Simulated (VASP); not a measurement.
SbS5:

```
Sb S
1.0
     2.38724   -5.77806    0.00000
     2.38724    5.77806    0.00000
     0.00000    0.00000    4.09494
Sb S
1 5
Direct
  0.00000 0.00000 0.00000
  0.36136 0.63864 0.00000
  0.63864 0.36136 0.00000
  0.50000 0.50000 0.50000
  0.76862 0.23138 0.50000
  0.23138 0.76862 0.50000
```

The cell was generated, and may not be a known phase.

```yaml
Program: VASP 6.6.1
Task: relaxation of cell and atoms
Functional: PBE
Potentials_or_basis: VASP PAW PBE potentials, release 64 (Sb, S)
Cutoff: 600 eV
k_mesh: 8 × 8 × 10
Occupations: gaussian, width 0.1 eV
Spin: no spin polarisation
```

At the start: pressure 0.0 GPa; volume 18.83 Å³/atom.

**Question.** Where does the relaxation end?

**Answer.** Over 13 steps the energy falls by 8.0 meV/atom and the volume is 19.18 Å³/atom (+1.9 %); space group Cmmm (No. 65, to 0.1 Å) before and after.

The path:
```
step  energy change (eV)  largest force (eV/Å)  pressure (GPa)  volume (Å³)
   1              0.0000                0.1385            0.01       112.97
   2             -0.0207                0.1309            0.18       112.97
   3             -0.0347                0.1331            0.58       112.92
   4             -0.0400                0.1514           -0.22       114.43
   5             -0.0402                0.1554           -0.39       114.76
   6             -0.0453                0.0757           -0.18       114.81
   7             -0.0476                0.0255            0.08       114.87
   8             -0.0476                0.0245            0.10       114.87
   9             -0.0478                0.0215           -0.08       115.18
  10             -0.0478                0.0215           -0.09       115.16
  11             -0.0479                0.0176           -0.03       115.11
  12             -0.0480                0.0191            0.00       115.07
  13             -0.0480                0.0087           -0.01       115.09
```

Final structure:
```
Sb S
1.0
     2.36338   -6.03928    0.00000
     2.36338    6.03928    0.00000
     0.00000    0.00000    4.03152
Sb S
1 5
Cartesian
  0.0000 0.0000 0.0000
  2.3634 1.6056 0.0000
  2.3634 -1.6056 4.0315
  2.3634 0.0000 2.0158
  2.3634 -3.2147 2.0158
  2.3634 3.2147 2.0158
```

Caveat: an odd number of electrons without spin polarisation forces a metal; a magnetic or distorted state may lie lower.

Run time: the PBE cell relaxation behind this (6 atoms in its input) took 70 min of wall time on one MPI rank of Intel Xeon 8259CL. The command was `mpirun -np 1 vasp_std > vasp.out`. The host was shared, so the time is rough.
